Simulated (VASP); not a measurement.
Here is a VASP 6.6.1 calculation.

File INCAR:

```
SYSTEM = GaP2
ALGO     = Normal         ! electronic algorithm
EDIFF    = 1E-6           ! SCF threshold, eV
ENCUT    = 520            ! plane-wave cutoff, eV
GGA      = PE             ! functional
ISIF     = 2              ! what is computed and relaxed
ISMEAR   = 0              ! smearing method
LASPH    = .True.         ! aspherical terms in the spheres
LCHARG   = .False.        ! write CHGCAR
LREAL    = .False.        ! projectors in reciprocal space
LWAVE    = .False.        ! write WAVECAR
NBANDS   = 58             ! bands
NELM     = 80             ! most SCF steps
PREC     = Accurate       ! precision mode
SIGMA    = 0.2            ! smearing width, eV
```

The input KPOINTS:

```
k-points
0
Gamma
  4 4 4
  0 0 0
```

Contents of POSCAR:

```
GaP2
1.0
    4.9601514686      0.0000000000      0.0000000000
    0.0000000000      6.1256280153      0.0000000000
    0.0000000000      0.0000000000      7.2818294192
Ga P
4 8
Direct
    0.5000000000      0.0000000000      0.2500000000
    0.5000000000      0.0000000000      0.7500000000
    0.0000000000      0.5000000000      0.0000000000
    0.0000000000      0.5000000000      0.5000000000
    0.1657770388      0.1069170420      0.0000000000
    0.1657770388      0.1069170420      0.5000000000
    0.8342229612      0.8930829580      0.0000000000
    0.8342229612      0.8930829580      0.5000000000
    0.6657770388      0.3930829580      0.2500000000
    0.6657770388      0.3930829580      0.7500000000
    0.3342229612      0.6069170420      0.2500000000
    0.3342229612      0.6069170420      0.7500000000
```

Potentials or basis: VASP PAW PBE potentials, release 64 (Ga_d, P).

Command:

```sh
$ cat potpaw_PBE.64/Ga_d/POTCAR potpaw_PBE.64/P/POTCAR > POTCAR
$ mpirun -np 1 vasp_std > vasp.out
```

Task: Predict the pressure.

Result: 0.0 GPa.

Task: What does it give for the largest force?

Result: 0.063 eV/Å.

Stress tensor (GPa, compression positive):
```
-0.15  0.00  0.00
 0.00 -0.18  0.00
 0.00  0.00  0.39
```

Cost: the PBE single point behind this (12 atoms in its input) took 6.6 min of wall time on one MPI rank of Intel Xeon Platinum 8259CL (Skylake/Cascade Lake). The host was shared with other jobs, which can slow a run.
